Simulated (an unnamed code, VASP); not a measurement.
**ZnF2: VASP beside the unnamed code**

```xyz
6
Lattice="5.5234 0.0000 0.0000 -2.7617 4.7834 0.0000 0.0000 0.0000 43.6529" Properties=species:S:1:pos:R:3 pbc="T T T"
Zn   -2.7617    4.7834    8.5421
Zn    0.0000    0.0000   15.4579
F     0.0000    0.0000   10.2662
F     2.7617    4.7834    6.8177
F     0.0000    0.0000   13.7338
F     2.7617    4.7834   17.1823
```

Alike in both runs: functional PBE; dispersion D3(BJ); k mesh 6 × 6 × 1; occupations gaussian, width 0.1 eV; no spin polarisation.

The unnamed code relaxed the structure, and its values are those at the end. VASP's run is a single point on that final structure, the one shown.

|  | VASP | unnamed code |
| --- | --- | --- |
| version | VASP 6.6.1 | unnamed code |
| potentials or method | VASP PAW PBE potentials, release 64 (Zn, F), cutoff 520 eV | scalar-relativistic, plane waves, PAW |
| valence electrons in the cell | 52 | 52 |

The unnamed code gave:

| Property | Result |
| --- | --- |
| gap on the k mesh at the Fermi level (eV) | 4.89 |
| least direct gap on the mesh (eV) | 4.89 |
| rms of the force components (eV/Å) | 0.001 |

**Question.** Estimate VASP's values.

**Answer.** gap on the k mesh at the Fermi level (eV): 4.87; least direct gap on the mesh (eV): 4.87; rms of the force components (eV/Å): 0.135.

One of these differences is far larger than is usual between the two programs; its cause wasn't traced.

Cost of the runs:

- unnamed code: 5.2 min of wall time on 1 thread of an Intel Xeon at 2.5 GHz (Skylake/Cascade Lake), started by `dft run input.yaml --threads 1 --pin off --max-ram 2560MiB --backend cpu --events-out ev --progress --plain --runs-dir out`.

Each time is that of a single run on a host shared with other jobs, which can slow it. The unnamed code's time covers its whole relaxation, of 7 steps. The unnamed code was a development build.
